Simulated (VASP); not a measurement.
# AlN (P6_3mc) in VASP: further runs, part 2 of 2

VASP 6.6.1.

### Step 4. Single point, r2SCAN

The input, POSCAR:

```
AlN
1.0
    3.1066583008      0.0000000000      0.0000000000
   -1.5533291504      2.6904450094      0.0000000000
    0.0000000000      0.0000000000      4.9790956654
Al N
2 2
Direct
    0.6666666667      0.3333333333      0.4967002424
    0.3333333333      0.6666666667      0.9967002424
    0.6666666667      0.3333333333      0.8782997576
    0.3333333333      0.6666666667      0.3782997576
```

The input, INCAR.step1:

```
PREC = Accurate ; ENCUT = 520
ISMEAR = 0 ; SIGMA = 0.02
LREAL = F ; LASPH = T
NELM = 80 ; NBANDS = 16
GGA = PE ; ALGO = Normal
EDIFF = 1E-4 ; LWAVE = T
LCHARG = F
```

The input, INCAR.step2:

```
PREC = Accurate ; ENCUT = 520
EDIFF = 1E-6 ; ISMEAR = 0
SIGMA = 0.02 ; LREAL = F
LASPH = T ; NELM = 80
ALGO = Normal ; ISIF = 2
LWAVE = F ; LCHARG = F
METAGGA = R2SCAN ; LMIXTAU = T
NBANDS = 16 ; ISTART = 1
```

The input, KPOINTS:

```
Automatic mesh
0
Gamma
  12 12 6
```

Potentials or basis: VASP PAW PBE potentials, release 64 (Al, N).

Started as:

```bash
> cat potpaw_PBE.64/Al/POTCAR potpaw_PBE.64/N/POTCAR > POTCAR
> cp INCAR.step1 INCAR
> mpirun -np 1 vasp_std > vasp.out
> cp INCAR.step2 INCAR
> mpirun -np 1 vasp_std > vasp.out
```

OUTCAR:

```text
PREC = Accurate
   ENCUT = 520
   EDIFF = 1E-6
   ISMEAR = 0
   LREAL = F
   LASPH = T
   NELM = 80
   ISIF = 2
   METAGGA = R2SCAN
   ISTART = 1

 ion  position               nearest neighbor table
   1  0.667  0.333  0.497-   4 1.89   4 1.89   4 1.89   3 1.90   2 3.07   2 3.07   2 3.07   2 3.07
                             2 3.07   2 3.07
   2  0.333  0.667  0.997-   3 1.89   3 1.89   3 1.89   4 1.90   1 3.07   1 3.07   1 3.07   1 3.07
                             1 3.07   1 3.07
   3  0.667  0.333  0.878-   2 1.89   2 1.89   2 1.89   1 1.90
   4  0.333  0.667  0.378-   1 1.89   1 1.89   1 1.89   2 1.90

  LATTYP: Found a hexagonal cell.
 ALAT       =     3.1066583008
 C/A-ratio  =     1.6027175129

  Lattice vectors:

 A1 = (   3.1066583008,   0.0000000000,   0.0000000000)
 A2 = (  -1.5533291504,   2.6904450094,   0.0000000000)
 A3 = (   0.0000000000,   0.0000000000,   4.9790956654)

Analysis of symmetry for initial positions (statically):
=====================================================================
 Subroutine PRICEL returns:
 Original cell was already a primitive cell.

 Routine SETGRP: Setting up the symmetry group for a
 hexagonal supercell.

 Subroutine GETGRP returns: Found 12 space group operations
 (whereof  6 operations were pure point group operations)
 out of a pool of 24 trial point group operations.

The static configuration has the point symmetry C_3v.
 The point group associated with its full space group is C_6v.

Analysis of symmetry for dynamics (positions and initial velocities):
=====================================================================
 Subroutine PRICEL returns:
 Original cell was already a primitive cell.

 Routine SETGRP: Setting up the symmetry group for a
 hexagonal supercell.

 Subroutine GETGRP returns: Found 12 space group operations
 (whereof  6 operations were pure point group operations)
 out of a pool of 24 trial point group operations.

The dynamic configuration has the point symmetry C_3v.
 The point group associated with its full space group is C_6v.

 Subroutine INISYM returns: Found 12 space group operations
 (whereof  6 operations are pure point group operations),
[... 119 lines left out ...]
     AMIX     =   0.40;   BMIX     =  1.00
     AMIX_MAG =   1.60;   BMIX_MAG =  1.00
  volume/ion in A,a.u.               =      10.40        70.21
  Fermi-wavevector in a.u.,A,eV,Ry     =   1.190398  2.249526 19.280095  1.417047
  Thomas-Fermi vector in A             =   2.326483
   LORBIT       =      0    0 simple, 1 ext, 2 COOP (PROOUT), +10 PAW based schemes
   METAGGA = R2SCAN    functional components
   LHFCALC =     F    Hartree Fock is set to
   AEXX    =    0.0000 exact exchange contribution
   IVDW    =     0    specifies the selected vdW correction
   LEPSILON=     F    determine dielectric tensor
   LRPA    =     F    only Hartree local field effects (RPA)
 non-spin polarized calculation
 Gauss-broadening in eV      SIGMA  =   0.02
  energy-cutoff  :      520.00
  volume of cell :       41.62
 maximum number of plane-waves:      1152
 NGX is ok and might be reduce to    24
   NGX = 11   NGY = 11   NGZ = 19

 number of electron      15.9999997 magnetization

 Free energy of the ion-electron system (eV)
  ---------------------------------------------------
  ext. energy  EPLUGINS =         0.00000000
  ---------------------------------------------------
  free energy    TOTEN  =       -38.45674958 eV

  energy without entropy =      -38.45674958  energy(sigma->0) =      -38.45674958

 E-fermi :   6.0386     XC(G=0): -11.4163

 val. band max:        5.9166041993   @ k =   0.0000   0.0000   0.0000
 cond. band min:      10.8365586451   @ k =   0.0000   0.0000   0.0000
 fundamental gap:      4.9199544458
 Fermi energy:         6.0385974749

 k-point     1 :       0.0000    0.0000    0.0000
  band No.  band energies     occupation
      1     -10.0627      2.00000
      2      -7.9417      2.00000
      3      -0.1522      2.00000
      4       5.0333      2.00000
      5       5.0333      2.00000
      6       5.6937      2.00000
[... 433 lines left out ...]
      3       0.9524      2.00000
      4       1.9304      2.00000
      5       2.5401      2.00000
      6       4.1065      2.00000
[... 8 lines left out ...]
     15      19.4205      0.00000
     16      21.3262      0.00000

 [... further k-points ...]
[... 5 lines left out ...]
  --------------------------------------------------------------------------------------
  -------------------------------------------------------------------------------------
  Total       -0.1030759     -0.1030759     -0.1108064      0.0000000     -0.0000000      0.0000000
  in kB       -3.9682571     -3.9682571     -4.2658662      0.0000000     -0.0000000      0.0000000
  external PRESSURE =      -4.0674601 kB  Pullay stress =       0.0000000 kB

 VOLUME and BASIS-vectors are now :
 -----------------------------------------------------------------------------
  energy-cutoff  :      520.00
  volume of cell :       41.62
      direct lattice vectors                 reciprocal lattice vectors
     3.106658301  0.000000000  0.000000000     0.321889279  0.185842862  0.000000000
    -1.553329150  2.690445009  0.000000000     0.000000000  0.371685724  0.000000000
     0.000000000  0.000000000  4.979095665     0.000000000  0.000000000  0.200839684

 POSITION                                       TOTAL-FORCE (eV/Angst)
 -----------------------------------------------------------------------------------
      1.55333      0.89682      2.47312        -0.000000      0.000000     -0.000267
     -0.00000      1.79363      4.96267         0.000000      0.000000     -0.000267
      1.55333      0.89682      4.37314         0.000000     -0.000000      0.000267
     -0.00000      1.79363      1.88359         0.000000      0.000000      0.000267
 -----------------------------------------------------------------------------------
    total drift:                               -0.000000     -0.000000     -0.017347

  FREE ENERGIE OF THE ION-ELECTRON SYSTEM (eV)
  ---------------------------------------------------
  free  energy   TOTEN  =       -38.4567495809 eV

  energy  without entropy=      -38.4567495809  energy(sigma->0) =      -38.45674958
```

OSZICAR.step1:

```text
N       E                     dE             d eps       ncg     rms          rms(c)
DAV:   1     0.420077508108E+02    0.42008E+02   -0.72966E+03  2440   0.892E+02
DAV:   2    -0.309728335068E+02   -0.72981E+02   -0.67421E+02  3416   0.189E+02
DAV:   3    -0.345084581850E+02   -0.35356E+01   -0.35256E+01  3048   0.429E+01
DAV:   4    -0.345301866820E+02   -0.21728E-01   -0.21727E-01  3040   0.380E+00
DAV:   5    -0.345304684520E+02   -0.28177E-03   -0.28177E-03  3032   0.436E-01    0.122E+01
DAV:   6    -0.297564202165E+02    0.47740E+01   -0.10672E+01  2904   0.237E+01    0.417E+00
DAV:   7    -0.297797108282E+02   -0.23291E-01   -0.68358E-01  2600   0.582E+00    0.296E+00
DAV:   8    -0.297724209572E+02    0.72899E-02   -0.60101E-02  2720   0.225E+00    0.591E-01
DAV:   9    -0.297673993116E+02    0.50216E-02   -0.12212E-02  3232   0.816E-01    0.246E-01
DAV:  10    -0.297680213456E+02   -0.62203E-03   -0.22655E-03  2640   0.299E-01    0.132E-01
DAV:  11    -0.297679399436E+02    0.81402E-04   -0.17478E-04  2224   0.102E-01
   1 F= -.29767940E+02 E0= -.29767940E+02  d E =-.137412E-11
```

Run time: 81 s. Hardware: 1 thread of Intel Xeon 6975P-C (Granite Rapids), shared host; peak memory 0.19 GiB.

What came out:

```
Free energy            : -38.4567 eV
Pressure               : -0.4 GPa
Band gap on the k mesh : 4.92 eV, direct
```

Caveat: the PAW data sets were made with another functional, which shifts forces and pressure a little.

### Step 5. Relaxation of cell and atoms, r2SCAN

This run uses another cell than the first one, of 11.26 Å³/atom, 1.082 times its volume.

The input, POSCAR:

```
AlN
1.0
    3.1726132530      0.0000000000      0.0000000000
   -1.5863066265      2.7475636735      0.0000000000
    0.0000000000      0.0000000000      5.1665105932
Al N
2 2
Direct
    0.6666666667      0.3333333333      0.4991072756
    0.3333333333      0.6666666667      0.9991072756
    0.6666666667      0.3333333333      0.8758927244
    0.3333333333      0.6666666667      0.3758927244
```

The input, INCAR.step1:

```
SYSTEM = AlN
  PREC = Accurate
  ENCUT = 600
  ISMEAR = 0
  SIGMA = 0.1
  LREAL = .False.
  LASPH = .True.
  NELM = 80
  GGA = PE
  ALGO = Normal
  EDIFF = 1E-4
  LWAVE = .True.
  LCHARG = .False.
```

The input, INCAR.step2:

```
SYSTEM = AlN
  PREC = Accurate
  ENCUT = 600
  EDIFF = 1E-6
  ISMEAR = 0
  SIGMA = 0.1
  LREAL = .False.
  LASPH = .True.
  NELM = 80
  ALGO = Normal
  ISIF = 3
  LWAVE = .False.
  LCHARG = .False.
  METAGGA = R2SCAN
  LMIXTAU = .True.
  IBRION = 2
  NSW = 80
  EDIFFG = -0.05
  ISTART = 1
```

The input, KPOINTS:

```
regular mesh
0
Gamma
  6 6 4
  0 0 0
```

Started as:

```bash
> cat potpaw_PBE.64/Al/POTCAR potpaw_PBE.64/N/POTCAR > POTCAR
> cp INCAR.step1 INCAR
> mpirun -np 1 vasp_std > vasp.out
> cp INCAR.step2 INCAR
> mpirun -np 1 vasp_std > vasp.out
```

It took 3.4 min on 1 thread of Intel Xeon 6975P-C (Granite Rapids), shared host; peak memory 0.18 GiB.

It converged, with:

| Item | Value |
| --- | --- |
| Free energy | -38.4564 eV |
| Relaxed volume | 10.38 Å³/atom |
| Relaxed cell | a = 3.105 Å, b = 3.105 Å, c = 4.974 Å, α = 90.00°, β = 90.00°, γ = 120.00° |
| Space group after relaxing (to 0.05 Å) | P6_3mc (No. 186) |
| Energy gained by relaxing | 43.9 meV/atom |
| Ionic steps | 6 |
| Pressure after relaxing | 0.1 GPa |
| Largest force after relaxing | 0.012 eV/Å |
| Band gap on the k mesh | 4.94 eV, direct |

Forces on the atoms (eV/Å):
```
Al   0.000  0.000 -0.012
Al   0.000  0.000 -0.012
N    0.000  0.000  0.012
N    0.000  0.000  0.012
```

Stress tensor (GPa, compression positive):
```
0.04 0.00 0.00
0.00 0.04 0.00
0.00 0.00 0.17
```

Step by step:
```tsv
step	energy change (eV)	largest force (eV/Å)	pressure (GPa)	volume (Å³)
1	0.0000	0.1229	-14.51	45.04
2	-0.0267	0.1295	17.39	38.71
3	-0.1713	0.1167	-0.05	41.58
4	-0.1713	0.1168	0.29	41.52
5	-0.1748	0.0526	0.17	41.52
6	-0.1755	0.0116	0.08	41.53
```

Final structure:
```
Al N
1.0
     3.10483    0.00000    0.00000
    -1.55241    2.68886    0.00000
     0.00000    0.00000    4.97432
Al N
2 2
Direct
  0.66667 0.33333 0.49677
  0.33333 0.66667 0.99677
  0.66667 0.33333 0.87823
  0.33333 0.66667 0.37823
```

Levels at points of the mesh, in eV from the valence-band top:
| k point | band 4 | band 5 | band 6 | band 7 | band 8 | band 9 | band 10 | band 11 | band 12 |
| --- | --- | --- | --- | --- | --- | --- | --- | --- | --- |
| (0.00, 0.00, 0.00) | -0.88 | -0.88 | -0.22 | -0.22 | 0.00 | 4.94 | 7.56 | 11.63 | 12.06 |
| (0.50, 0.00, 0.00) | -4.22 | -3.39 | -2.14 | -1.77 | -0.71 | 6.46 | 6.57 | 9.07 | 11.28 |
| (0.00, 0.00, 0.50) | -3.38 | -0.56 | -0.56 | -0.56 | -0.56 | 7.28 | 7.28 | 11.33 | 11.33 |
| (0.50, 0.00, 0.50) | -5.67 | -1.50 | -1.50 | -1.39 | -1.39 | 6.01 | 6.01 | 10.16 | 10.16 |

Caveat: the PAW data sets were made with another functional, which shifts forces and pressure a little; the relaxation stopped at a loose force limit of 0.05 eV/Å, so its end isn't a converged minimum. r2SCAN opens gaps a little over a GGA but as a rule still falls short of measured ones.

### Step 6. Overview

```csv
task,cell,k mesh,cutoff (eV),smearing,gap on the mesh (eV),pressure (GPa),largest force (eV/Å)
single point,"a = 3.107, b = 3.107, c = 4.979 Å, angles 90.0, 90.0, 120.0°, 4 atoms",6 × 6 × 4,520,gaussian 0.1 eV,4.92,-0.4,0.02
single point,"a = 3.173, b = 3.173, c = 5.167 Å, angles 90.0, 90.0, 120.0°, 4 atoms",6 × 6 × 4,520,gaussian 0.1 eV,4.31,-14.6,0.13
single point,"a = 3.107, b = 3.107, c = 4.979 Å, angles 90.0, 90.0, 120.0°, 4 atoms",12 × 12 × 6,520,gaussian 0.02 eV,4.92,-0.4,-
relaxation of cell and atoms,"relaxed from a = 3.173, b = 3.173, c = 5.167 Å, angles 90.0, 90.0, 120.0°, 4 atoms",6 × 6 × 4,600,gaussian 0.1 eV,4.94,0.1,0.01
```

Alike in all rows: level r2SCAN; potentials or basis VASP PAW PBE potentials, release 64 (Al, N); no spin polarisation.

Caveats: the PAW data sets were made with another functional, which shifts forces and pressure a little; the relaxation stopped at a loose force limit of 0.05 eV/Å, so its end isn't a converged minimum (some runs).

Total energies depend on the potentials used, so only differences within one code and one set of settings carry meaning.
